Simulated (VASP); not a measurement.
# CoO (P6_3mc) in VASP: notebook, part 3 of 3

VASP 6.6.1. Earlier steps stand in the parts before.

## Step 7: Relaxation of cell and atoms, PBE+U, collinear spin, antiferromagnetic start, target pressure 90 GPa, at which the enthalpy is minimised

This run uses another cell than the first one, of 8.87 Å³/atom.

INCAR

```
SYSTEM = CoO
PREC     = Accurate       ! precision mode
ENCUT    = 600            ! plane-wave cutoff, eV
EDIFF    = 1E-7           ! SCF threshold, eV
ISMEAR   = 0              ! smearing method
SIGMA    = 0.02           ! smearing width, eV
LREAL    = .FALSE.        ! projectors in reciprocal space
LASPH    = .TRUE.         ! aspherical terms in the spheres
NELM     = 200            ! most SCF steps
ALGO     = Normal         ! electronic algorithm
ISIF     = 3              ! what is computed and relaxed
LWAVE    = .FALSE.        ! write WAVECAR
LCHARG   = .FALSE.        ! write CHGCAR
ISPIN    = 2              ! spin polarisation
MAGMOM   = -2.4 2.4 0.14 -0.14 ! initial moments
LORBIT   = 11             ! projections on sites
LMAXMIX  = 4              ! l up to which the mixer works
LDAU     = .TRUE.         ! DFT+U
LDAUTYPE = 2            
LDAUL    = 2 -1           ! shell
LDAUU    = 3.32 0         ! U, eV
LDAUJ    = 0 0          
LDAUPRINT= 1            
GGA      = PE             ! functional
IBRION   = 2              ! ionic algorithm
NSW      = 70             ! ionic steps
EDIFFG   = -0.008         ! ionic threshold
PSTRESS  = 900.0        
GGA_COMPAT= .FALSE.      
NELMIN   = 4
```

KPOINTS

```
regular mesh
0
G
  12 12 6
  0 0 0
```

POSCAR

```
CoO
1.0
    2.8338378943      0.0000000000      0.0000000000
   -1.4169189471      2.4541756066      0.0000000000
    0.0000000000      0.0000000000      5.0997720121
Co O
2 2
Direct
    0.0000000000      0.0000000000      0.0151858210
    0.3333333333      0.6666666667      0.5151895980
    0.0000000000      0.0000000000      0.3598132166
    0.3333333333      0.6666666667      0.8598123644
```

Potentials or basis: VASP PAW PBE potentials, release 64 (Co, O).

Launch:

```
cat potpaw_PBE.64/Co/POTCAR potpaw_PBE.64/O/POTCAR > POTCAR
mpirun -np 1 vasp_std > vasp.out
```

OUTCAR:

```text
SYSTEM = CoO
   PREC = Accurate
   ENCUT = 600
   EDIFF = 1E-7
   ISMEAR = 0
   LREAL = .FALSE.
   LASPH = .TRUE.
   NELM = 200
   ISIF = 3
   ISPIN = 2
   LORBIT = 11
   GGA = PE
   IBRION = 2
   NSW = 70
   EDIFFG = -0.008
   PSTRESS = 900.0
   NELMIN = 4

 ion  position               nearest neighbor table
   1  0.000  0.000  0.015-   3 1.76   4 1.82   4 1.82   4 1.82   2 3.03   2 3.03   2 3.03   2 3.03
                             2 3.03   2 3.03
   2  0.333  0.667  0.515-   4 1.76   3 1.82   3 1.82   3 1.82   1 3.03   1 3.03   1 3.03   1 3.03
                             1 3.03   1 3.03
   3  0.000  0.000  0.360-   1 1.76   2 1.82   2 1.82   2 1.82
   4  0.333  0.667  0.860-   2 1.76   1 1.82   1 1.82   1 1.82

  LATTYP: Found a hexagonal cell.
 ALAT       =     2.8338378943
 C/A-ratio  =     1.7995990605

  Lattice vectors:

 A1 = (   2.8338378943,   0.0000000000,   0.0000000000)
 A2 = (  -1.4169189471,   2.4541756066,   0.0000000000)
 A3 = (   0.0000000000,   0.0000000000,   5.0997720121)

Analysis of symmetry for initial positions (statically):
=====================================================================
 Subroutine PRICEL returns:
 Original cell was already a primitive cell.

 Routine SETGRP: Setting up the symmetry group for a
 hexagonal supercell.

 Subroutine GETGRP returns: Found 12 space group operations
 (whereof  6 operations were pure point group operations)
 out of a pool of 24 trial point group operations.

The static configuration has the point symmetry C_3v.
 The point group associated with its full space group is C_6v.

Analysis of symmetry for dynamics (positions and initial velocities):
=====================================================================
 Subroutine PRICEL returns:
 Original cell was already a primitive cell.

 Routine SETGRP: Setting up the symmetry group for a
 hexagonal supercell.

 Subroutine GETGRP returns: Found 12 space group operations
 (whereof  6 operations were pure point group operations)
 out of a pool of 24 trial point group operations.

The dynamic configuration has the point symmetry C_3v.
 The point group associated with its full space group is C_6v.

Analysis of structural, dynamic, and magnetic symmetry:
=====================================================================
 Subroutine PRICEL returns:
 Original cell was already a primitive cell.

 Routine SETGRP: Setting up the symmetry group for a
 hexagonal supercell.

 Subroutine GETGRP returns: Found 12 space group operations
 (whereof  6 operations were pure point group operations)
[... 1355 lines left out ...]

------------------------ aborting loop because EDIFF is reached ----------------------------------------
[... 71 lines left out ...]
  energy  without entropy=      -19.6694278406  energy(sigma->0) =      -19.66969198

  enthalpy is  TOTEN    =        -3.2059471302 eV   P V=       16.4640089813

atom =   1  type =  1  l = 2

 onsite density matrix

spin component  1

  0.6426 -0.0000 -0.0000 -0.1511  0.0000
 -0.0000  0.4566  0.0000  0.0000 -0.1511
 -0.0000  0.0000  0.5754  0.0000 -0.0000
 -0.1511  0.0000  0.0000  0.4566 -0.0000
  0.0000 -0.1511 -0.0000 -0.0000  0.6426

spin component  2

  0.9660  0.0000 -0.0000  0.0067 -0.0000
  0.0000  0.9667 -0.0000  0.0000  0.0067
 -0.0000 -0.0000  0.9784 -0.0000 -0.0000
  0.0067  0.0000 -0.0000  0.9667  0.0000
 -0.0000  0.0067 -0.0000  0.0000  0.9660

 occupancies and eigenvectors

  o =  0.3722  v = -0.1476  0.8321  0.0000 -0.2642  0.4649  0.0000  0.0000  0.0000  0.0000  0.0000      0.0000  0.0000  0.0000  0.0000  0.0000  0.0000  0.0000  0.0000  0.0000  0.0000
  o =  0.3722  v =  0.4649  0.2642  0.0000  0.8321  0.1476  0.0000  0.0000  0.0000  0.0000  0.0000      0.0000  0.0000  0.0000  0.0000  0.0000  0.0000  0.0000  0.0000  0.0000  0.0000
  o =  0.5754  v = -0.0000  0.0000 -1.0000  0.0000 -0.0000  0.0000  0.0000  0.0000  0.0000  0.0000      0.0000  0.0000  0.0000  0.0000  0.0000  0.0000  0.0000  0.0000  0.0000  0.0000
  o =  0.7270  v = -0.2642 -0.4649 -0.0000  0.1476  0.8321  0.0000  0.0000  0.0000  0.0000  0.0000      0.0000  0.0000  0.0000  0.0000  0.0000  0.0000  0.0000  0.0000  0.0000  0.0000
  o =  0.7270  v = -0.8321  0.1476  0.0000  0.4649 -0.2642  0.0000  0.0000  0.0000  0.0000  0.0000      0.0000  0.0000  0.0000  0.0000  0.0000  0.0000  0.0000  0.0000  0.0000  0.0000
  o =  0.9597  v =  0.0000  0.0000  0.0000  0.0000  0.0000 -0.2192 -0.6570  0.0000  0.2086  0.6905      0.0000  0.0000  0.0000  0.0000  0.0000  0.0000  0.0000  0.0000  0.0000  0.0000
  o =  0.9597  v =  0.0000  0.0000  0.0000  0.0000  0.0000  0.6905 -0.2086  0.0000 -0.6570  0.2192      0.0000  0.0000  0.0000  0.0000  0.0000  0.0000  0.0000  0.0000  0.0000  0.0000
  o =  0.9730  v =  0.0000  0.0000  0.0000  0.0000  0.0000  0.2086 -0.6905 -0.0000  0.2192 -0.6570      0.0000  0.0000  0.0000  0.0000  0.0000  0.0000  0.0000  0.0000  0.0000  0.0000
  o =  0.9730  v =  0.0000  0.0000  0.0000  0.0000  0.0000 -0.6570 -0.2192 -0.0000 -0.6905 -0.2086      0.0000  0.0000  0.0000  0.0000  0.0000  0.0000  0.0000  0.0000  0.0000  0.0000
  o =  0.9784  v =  0.0000  0.0000  0.0000  0.0000  0.0000 -0.0000 -0.0000  1.0000 -0.0000 -0.0000      0.0000  0.0000  0.0000  0.0000  0.0000  0.0000  0.0000  0.0000  0.0000  0.0000

atom =   2  type =  1  l = 2

 onsite density matrix

spin component  1

  0.9660 -0.0000 -0.0000 -0.0067 -0.0000
 -0.0000  0.9667  0.0000  0.0000 -0.0067
 -0.0000  0.0000  0.9784  0.0000 -0.0000
 -0.0067  0.0000  0.0000  0.9667 -0.0000
 -0.0000 -0.0067 -0.0000 -0.0000  0.9660

spin component  2

  0.6426  0.0000 -0.0000  0.1511  0.0000
  0.0000  0.4566 -0.0000  0.0000  0.1511
 -0.0000 -0.0000  0.5754 -0.0000 -0.0000
  0.1511  0.0000 -0.0000  0.4566  0.0000
  0.0000  0.1511 -0.0000  0.0000  0.6426

 occupancies and eigenvectors

  o =  0.3722  v =  0.0000  0.0000  0.0000  0.0000  0.0000 -0.1476 -0.8321  0.0000  0.2642  0.4649      0.0000  0.0000  0.0000  0.0000  0.0000  0.0000  0.0000  0.0000  0.0000  0.0000
  o =  0.3722  v =  0.0000  0.0000  0.0000  0.0000  0.0000  0.4649 -0.2642  0.0000 -0.8321  0.1476      0.0000  0.0000  0.0000  0.0000  0.0000  0.0000  0.0000  0.0000  0.0000  0.0000
  o =  0.5754  v =  0.0000  0.0000  0.0000  0.0000  0.0000 -0.0000 -0.0000 -1.0000 -0.0000 -0.0000      0.0000  0.0000  0.0000  0.0000  0.0000  0.0000  0.0000  0.0000  0.0000  0.0000
  o =  0.7270  v =  0.0000  0.0000  0.0000  0.0000  0.0000  0.2642 -0.4649  0.0000  0.1476 -0.8321      0.0000  0.0000  0.0000  0.0000  0.0000  0.0000  0.0000  0.0000  0.0000  0.0000
  o =  0.7270  v =  0.0000  0.0000  0.0000  0.0000  0.0000  0.8321  0.1476 -0.0000  0.4649  0.2642      0.0000  0.0000  0.0000  0.0000  0.0000  0.0000  0.0000  0.0000  0.0000  0.0000
  o =  0.9597  v = -0.2192  0.6570  0.0000 -0.2086  0.6905  0.0000  0.0000  0.0000  0.0000  0.0000      0.0000  0.0000  0.0000  0.0000  0.0000  0.0000  0.0000  0.0000  0.0000  0.0000
  o =  0.9597  v =  0.6905  0.2086  0.0000  0.6570  0.2192  0.0000  0.0000  0.0000  0.0000  0.0000      0.0000  0.0000  0.0000  0.0000  0.0000  0.0000  0.0000  0.0000  0.0000  0.0000
  o =  0.9730  v =  0.2086  0.6905 -0.0000 -0.2192 -0.6570  0.0000  0.0000  0.0000  0.0000  0.0000      0.0000  0.0000  0.0000  0.0000  0.0000  0.0000  0.0000  0.0000  0.0000  0.0000
  o =  0.9730  v = -0.6570  0.2192 -0.0000  0.6905 -0.2086  0.0000  0.0000  0.0000  0.0000  0.0000      0.0000  0.0000  0.0000  0.0000  0.0000  0.0000  0.0000  0.0000  0.0000  0.0000
  o =  0.9784  v = -0.0000  0.0000  1.0000  0.0000 -0.0000  0.0000  0.0000  0.0000  0.0000  0.0000      0.0000  0.0000  0.0000  0.0000  0.0000  0.0000  0.0000  0.0000  0.0000  0.0000

--------------------------------------- Ionic step       34  -------------------------------------------

 number of electron      30.0000002 magnetization       0.0000000

 Free energy of the ion-electron system (eV)
  ---------------------------------------------------
  ext. energy  EPLUGINS =         0.00000000
  ---------------------------------------------------
  free energy    TOTEN  =       -19.66333525 eV

  energy without entropy =      -19.66280409  energy(sigma->0) =      -19.66306967

 E-fermi :  11.0390     XC(G=0): -14.0474

 val. band max:       11.0346547867   @ k =   0.4167   0.0833   0.3333
 cond. band min:      11.0515546150   @ k =   0.4167   0.0833   0.1667
 fundamental gap:      0.0168998283
 Fermi energy:        11.0390417008

 spin component 1

 k-point     1 :       0.0000    0.0000    0.0000
  band No.  band energies     occupation
      1     -11.0047      1.00000
      2     -10.0309      1.00000
      3       1.2340      1.00000
      4       2.4554      1.00000
      5       5.5386      1.00000
      6       5.5386      1.00000
[... 1086 lines left out ...]
  energy  without entropy=      -19.6628040859  energy(sigma->0) =      -19.66306967

  enthalpy is  TOTEN    =        -3.2059715644 eV   P V=       16.4573636810

 reached required accuracy - stopping structural energy minimisation

 total charge

# of ion       s       p       d       tot
------------------------------------------
    1        0.520   0.804   7.570   8.894
    2        0.520   0.804   7.570   8.894
    3        1.584   3.549   0.000   5.133
    4        1.584   3.549   0.000   5.133
--------------------------------------------------
tot          4.207   8.708  15.140  28.055

 magnetization (x)

# of ion       s       p       d       tot
------------------------------------------
    1        0.002   0.012  -2.071  -2.057
    2       -0.002  -0.012   2.071   2.057
    3        0.010   0.055   0.000   0.065
    4       -0.010  -0.055   0.000  -0.065
--------------------------------------------------
tot          0.000   0.000   0.000   0.000
```

Wall time 88 min (1 thread of Oxide Virtual Turin-like, shared host); peak memory 0.25 GiB.

Results:

- Free energy: -19.6633 eV
- Relaxed volume: 7.32 Å³/atom
- Relaxed cell: a = 2.405 Å, b = 2.405 Å, c = 5.848 Å, α = 90.00°, β = 90.00°, γ = 120.00°
- Space group after relaxing (to 0.1 Å): P6_3mc (No. 186)
- Energy change on relaxing (the run minimises the enthalpy): +600.1 meV/atom
- Ionic steps: 34
- Pressure after relaxing: 89.9 GPa
- Largest force after relaxing: 0.007 eV/Å
- Band gap on the k mesh: zero (filled and empty bands overlap)
- Net moment: 0.00 μB per cell
- Site moments: Co -2.06, +2.06; O +0.07, -0.07 μB
- Valence electrons inside the program's atomic spheres: Co 8.89; O 5.13

Forces on the atoms (eV/Å):
```
Co   0.000  0.000 -0.007
Co   0.000  0.000 -0.007
O    0.000  0.000  0.007
O    0.000  0.000  0.007
```

The path:
```tsv
step	energy change (eV)	largest force (eV/Å)	pressure (GPa)	volume (Å³)
1	0.0000	0.2192	70.89	35.47
2	3.2526	0.6369	139.89	30.31
3	0.8606	0.3822	90.14	33.73
4	0.9026	0.3888	91.09	33.66
5	0.9705	0.1641	90.85	33.43
6	1.2331	0.9815	88.51	32.67
7	2.1824	4.7130	83.39	30.86
8	1.5192	2.1219	84.34	32.13
9	1.7964	3.1562	81.20	31.51
10	1.9801	3.9781	81.71	31.19
11	1.8646	3.4690	81.37	31.39
12	1.8677	3.4834	81.28	31.38
13	1.8771	3.5226	80.92	31.35
14	1.8962	3.6226	80.40	31.29
15	1.9453	3.8949	80.02	31.17
16	2.0949	4.4597	79.75	30.91
17	2.0034	4.1460	79.88	31.06
18	1.9919	4.0514	79.62	31.04
19	1.9605	3.7809	78.79	30.99
20	1.9115	3.2522	77.47	30.88
21	1.8672	2.3211	75.33	30.66
22	1.9720	0.8304	73.70	30.20
23	2.0025	0.6790	73.69	30.14
24	2.0707	0.6145	76.40	29.98
25	2.2950	0.4013	84.82	29.51
26	2.8394	0.0967	103.68	28.57
27	2.4808	0.2279	91.48	29.16
28	2.4917	0.2172	91.84	29.14
29	2.4778	0.1394	91.53	29.16
30	2.4459	0.0436	90.69	29.22
31	2.4310	0.0294	90.38	29.24
32	2.3955	0.0053	89.75	29.31
33	2.3939	0.0068	89.64	29.31
34	2.4005	0.0068	89.93	29.30
```

Final structure:
```
Co O
1.0
     2.40518    0.00000    0.00000
    -1.20259    2.08295    0.00000
     0.00000    0.00000    5.84793
Co O
2 2
Direct
  0.00000 0.00000 0.04193
  0.33333 0.66667 0.54193
  0.00000 0.00000 0.33307
  0.33333 0.66667 0.83307
```

Eigenvalues of the final occupation matrices:
```csv
site,spin,trace,eigenvalues
site 1 d,1,2.77,0.37 0.37 0.58 0.73 0.73
site 1 d,2,4.84,0.96 0.96 0.97 0.97 0.98
site 2 d,1,4.84,0.96 0.96 0.97 0.97 0.98
site 2 d,2,2.77,0.37 0.37 0.58 0.73 0.73
```

Caveat: the cell is relaxed towards a set pressure, so the run minimises the enthalpy, not the energy; the volume moved by over 15 % at a fixed basis, so the end points are rough. The state reached can hang on the start; a lower one may exist.

## Step 8: Overview

```csv
task,potentials or basis,cell,cutoff (eV),gap on the mesh (eV),pressure (GPa),moment (μB),largest force (eV/Å)
relaxation of cell and atoms,"VASP PAW PBE potentials, release 64 (Co, O)","relaxed from a = 3.285, b = 3.285, c = 5.295 Å, angles 90.0, 90.0, 120.0°, 4 atoms, atomic positions A",600,1.21,0.0,0.00,-
single point,"VASP PAW PBE potentials, release 64 (Co, O)","a = 3.252, b = 3.252, c = 5.248 Å, angles 90.0, 90.0, 120.0°, 4 atoms, atomic positions B",520,1.21,2.2,0.00,0.01
single point,"VASP PAW PBE potentials, release 64 (Co_sv, O)","a = 3.106, b = 3.106, c = 5.122 Å, angles 90.0, 90.0, 120.0°, 4 atoms, atomic positions C",700,1.00,23.2,0.00,-
relaxation of cell and atoms,"VASP PAW PBE potentials, release 64 (Co, O)","relaxed to 25 GPa from a = 3.118, b = 3.118, c = 5.064 Å, angles 90.0, 90.0, 120.0°, 4 atoms, atomic positions D",600,1.21,25.0,0.00,-
relaxation of cell and atoms,"VASP PAW PBE potentials, release 64 (Co, O)","relaxed to 90 GPa from a = 2.834, b = 2.834, c = 5.100 Å, angles 90.0, 90.0, 120.0°, 4 atoms, atomic positions E",600,none,89.9,0.00,0.01
```

Alike in all rows: level PBE+U; spin collinear, antiferromagnetic start; Co d U = 3.32 eV; k mesh 12 × 12 × 6; smearing gaussian 0.02 eV.

Caveats: the cell is relaxed towards a set pressure, so the run minimises the enthalpy, not the energy (at least some runs); the cell stands under pressure (at least some runs); the volume moved by over 15 % at a fixed basis, so the end points are rough (at least some runs).

Absolute energies hang on the potentials; compare differences alone.
